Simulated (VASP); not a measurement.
A run of VASP 6.6.1:

The input INCAR:

```
  PREC = Accurate
  ENCUT = 520
  EDIFF = 1E-7
  ISMEAR = 0
  SIGMA = 0.02
  LREAL = Auto
  LASPH = T
  NELM = 80
  ALGO = Normal
  ISIF = 2
  LWAVE = F
  LCHARG = F
  GGA = PE
  NBANDS = 48
```

KPOINTS

```
regular mesh
0
Gamma
  2 2 2
```

POSCAR

```
Si
1.0
    0.0000000000      5.4300000000      5.4300000000
    5.4300000000      0.0000000000      5.4300000000
    5.4300000000      5.4300000000      0.0000000000
Si
17
Direct
    0.0013704420     -0.0000065378     -0.0003409761
    0.1255199816      0.1247015654      0.1244256906
    0.0009782689      0.0001154696      0.4981519337
    0.1222553407      0.1221569982      0.6273700737
    0.0010274401      0.4984007366     -0.0001998158
    0.1221190608      0.6276453959      0.1219919890
   -0.0070596685      0.5023246777      0.5020920810
    0.1223928177      0.6277414365      0.6274942910
    0.4991221915      0.0000409761     -0.0003264273
    0.6288410681      0.1212488029      0.1212252302
    0.5025260589     -0.0060569982      0.5011566298
    0.6283978821      0.1220684162      0.6273916206
    0.5023397790      0.5011968692     -0.0056804788
    0.6284574586      0.6277016575      0.1218705341
    0.5026947514      0.5022288214      0.5019549724
    0.6243526703      0.6253627993      0.6257524862
    0.3745558011      0.3752351750      0.3755662983
```

Potentials or basis: VASP PAW PBE potentials, release 64 (Si).

Command:

```bash
$ cat potpaw_PBE.64/Si/POTCAR > POTCAR
$ mpirun -np 1 vasp_std > vasp.out
```

Hardware: 1 thread of Intel(R) Xeon(R) Platinum 8175M CPU @ 2.50GHz (Skylake/Cascade Lake), on a shared host.

Problem. How long does it take, and how much memory?

Solution. Run time: 4 min on 1 thread of Intel(R) Xeon(R) Platinum 8175M CPU @ 2.50GHz (Skylake/Cascade Lake) (shared host), peak memory 0.46 GiB. Counts: scf iterations 15, k points 8.
